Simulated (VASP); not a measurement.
Here is a VASP 6.6.1 calculation.

POSCAR

```
Tl
1.0
   -1.9559951735      1.9559951735      1.9559951735
    1.9559951735     -1.9559951735      1.9559951735
    1.9559951735      1.9559951735     -1.9559951735
Tl
1
Direct
    0.0000000000      0.0000000000      0.0000000000
```

File INCAR.step1:

```
SYSTEM = Tl
PREC = Accurate
ENCUT = 600
ISMEAR = -1
SIGMA = 0.05
LREAL = .FALSE.
LASPH = .TRUE.
NELM = 60
GGA = PE
ALGO = Normal
EDIFF = 1E-4
LWAVE = .TRUE.
LCHARG = .FALSE.
```

The input INCAR.step2:

```
SYSTEM = Tl
PREC = Accurate
ENCUT = 600
EDIFF = 1E-6
ISMEAR = -1
SIGMA = 0.05
LREAL = .FALSE.
LASPH = .TRUE.
NELM = 60
ALGO = Normal
ISIF = 3
LWAVE = .FALSE.
LCHARG = .FALSE.
METAGGA = R2SCAN
LMIXTAU = .TRUE.
IBRION = 2
NSW = 60
EDIFFG = -0.01
ISTART = 1
```

File KPOINTS:

```
Automatic mesh
0
G
  10 10 10
  0 0 0
```

Potentials or basis: VASP PAW PBE potentials, release 64 (Tl_d).

The run is started by

```sh
$ cat potpaw_PBE.64/Tl_d/POTCAR > POTCAR
$ cp INCAR.step1 INCAR
$ mpirun -np 1 vasp_std > vasp.out
$ cp INCAR.step2 INCAR
$ mpirun -np 1 vasp_std > vasp.out
```

Task: Predict the band gap on the k mesh.

Result: Zero (an odd number of electrons rules out a gap without spin polarisation).

Task: Predict the relaxed cell.

Result: a = 3.391 Å, b = 3.391 Å, c = 3.391 Å, α = 109.47°, β = 109.47°, γ = 109.47°.

Task: What does it give for the space group after relaxing (to 0.1 Å)?

Result: Im-3m (No. 229).

Final structure:
```yaml
crystal:
  lattice:
    - [-1.95759, 1.95759, 1.95759]
    - [1.95759, -1.95759, 1.95759]
    - [1.95759, 1.95759, -1.95759]
  atoms:
    - { symbol: Tl, position: [0.00000, 0.00000, 0.00000] }
```

Caveat: spin-orbit coupling is left out, which moves the levels of the heavy elements.

Run time: the r2SCAN cell relaxation behind this needed 49 s of wall time on one MPI rank of Intel Xeon 6975P-C (Granite Rapids). The host was shared with other jobs.
